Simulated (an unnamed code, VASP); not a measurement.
## Si3Sn: VASP beside the unnamed code

```xyz
4
Lattice="2.0359 1.1754 6.6820 -2.0359 1.1754 6.6820 0.0000 -2.3508 6.6820" Properties=species:S:1:pos:R:3 pbc="T T T"
Si    2.0359    1.1754    6.8082
Si    0.0000    0.0000    9.8818
Si    0.0000    0.0000    7.5243
Sn    0.0000    0.0000   17.5481
```

Alike in both runs: task single point; functional PBE; k mesh 6 × 6 × 6; no spin polarisation.

|  | VASP | unnamed code |
| --- | --- | --- |
| version | VASP 6.6.1 | unnamed code |
| potentials or method | VASP PAW PBE potentials, release 64 (Si, Sn_d) | plane waves, PAW |
| plane-wave cutoff (eV) | 520 | 420 |
| occupations | gaussian, width 0.01 eV | fixed |
| valence electrons in the cell | 26 | 26 |

The unnamed code gave:

```
gap on the k mesh at the Fermi level (eV)                     : 0.19
pressure (GPa)                                                : 0.0
traceless stress, the component that is largest in VASP (GPa) : -0.11
rms of the force components (eV/Å)                            : 0.003
```

Task: What did VASP give for the same quantities?

Result: gap on the k mesh at the Fermi level (eV): 0.19; pressure (GPa): 0.0; traceless stress, the component that is largest in VASP (GPa): -0.10; rms of the force components (eV/Å): 0.005.

Atom by atom the forces differ by 0.003 eV/Å (rms over components).

Run times:

- unnamed code: 1.5 s of wall time on 2 threads of an Intel Xeon 6975P-C (Granite Rapids), started by `dft run input.yaml --threads 2 --pin off --max-ram 2764MiB --backend cpu --events-out ev --progress --plain --runs-dir out`.

Each time is that of a single run on a host shared with other jobs, which can slow it. A run may also have computed things that aren't shown. The unnamed code was a development build.
